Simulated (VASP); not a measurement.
O:

```
CELL_PARAMETERS angstrom
2.28177 0.00000 0.00000
0.00000 2.28177 0.00000
0.00000 0.00000 2.28177
ATOMIC_POSITIONS crystal
O 0.00000 0.00000 0.00000
```

```yaml
Program: VASP 6.6.1
Task: relaxation of cell and atoms
Functional: PBEsol
Potentials_or_basis: VASP PAW PBE potentials, release 64 (O)
Cutoff: 600 eV
k_mesh: 16 × 16 × 16
Occupations: fermi-dirac, width 0.05 eV
Spin: no spin polarisation
```

At the start: pressure -31.5 GPa; volume 11.88 Å³/atom.

Problem. Where does the relaxation end?

Solution. Over 6 steps the energy falls by 668.5 meV/atom and the volume is 7.54 Å³/atom (-36.5 %); space group Pm-3m (No. 221, to 0.1 Å) before and after.

The path:
```tsv
step	energy change (eV)	largest force (eV/Å)	pressure (GPa)	volume (Å³)
1	0.0000	0.0000	-31.54	11.88
2	-0.6286	0.0000	-15.60	8.30
3	-0.6682	0.0000	-1.70	7.61
4	-0.6685	0.0000	0.25	7.53
5	-0.6685	0.0000	-0.11	7.55
6	-0.6685	0.0000	0.00	7.54
```

Final structure:
```
O
1.0
     1.96120    0.00000    0.00000
     0.00000    1.96120    0.00000
     0.00000    0.00000    1.96120
O
1
Direct
  0.00000 0.00000 0.00000
```

Caveat: the volume moved by over 15 % at a fixed basis, so the end points are rough; the PAW data sets were made with another functional, which shifts forces and pressure a little.

Time and hardware: the PBEsol cell relaxation behind this took 36 s of wall time on one MPI rank of Intel Xeon 8481C. The command was `mpirun -np 1 vasp_std > vasp.out`. The host was shared with other jobs, which can slow a run.
